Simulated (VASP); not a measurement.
Zn:

```
Zn
1.0
     2.67000    0.00000    0.00000
    -1.33500    2.31229    0.00000
     0.00000    0.00000    4.96600
Zn
2
Direct
  0.33333 0.66667 0.25000
  0.66667 0.33333 0.75000
```

```yaml
Program: VASP 6.6.1
Task: relaxation of volume and atoms at fixed shape
Functional: PBEsol
Potentials_or_basis: VASP PAW PBE potentials, release 64 (Zn)
Cutoff: 500 eV
k_mesh: 9 × 9 × 4
Occupations: methfessel-paxton, width 0.1 eV
Spin: no spin polarisation
```

At the start: pressure -5.6 GPa; volume 15.33 Å³/atom.

Problem. How do energy, volume and symmetry change on relaxing?

Solution. Over 3 steps the energy falls by 21.9 meV/atom and the volume is 14.19 Å³/atom (-7.4 %); space group P6_3/mmc (No. 194, to 0.1 Å) before and after.

The path:
| step | energy change (eV) | largest force (eV/Å) | pressure (GPa) | volume (Å³) |
| --- | --- | --- | --- | --- |
| 1 | 0.0000 | 0.0000 | -5.58 | 30.66 |
| 2 | -0.0438 | 0.0000 | 0.14 | 28.35 |
| 3 | -0.0439 | 0.0000 | 0.02 | 28.39 |

Final structure:
```xyz
2
Lattice="2.6024 0.0000 0.0000 -1.3012 2.2537 0.0000 0.0000 0.0000 4.8403" Properties=species:S:1:pos:R:3 pbc="T T T"
Zn    0.0000    1.5025    1.2101
Zn    1.3012    0.7512    3.6302
```

Caveat: the PAW data sets were made with another functional, which shifts forces and pressure a little.

Cost: the PBEsol cell relaxation behind this (2 atoms in its input) took 23 s of wall time on one MPI rank of Intel Xeon 8481C. Launch command: `mpirun -np 1 vasp_std > vasp.out`. The host was shared with other jobs, which can slow a run.
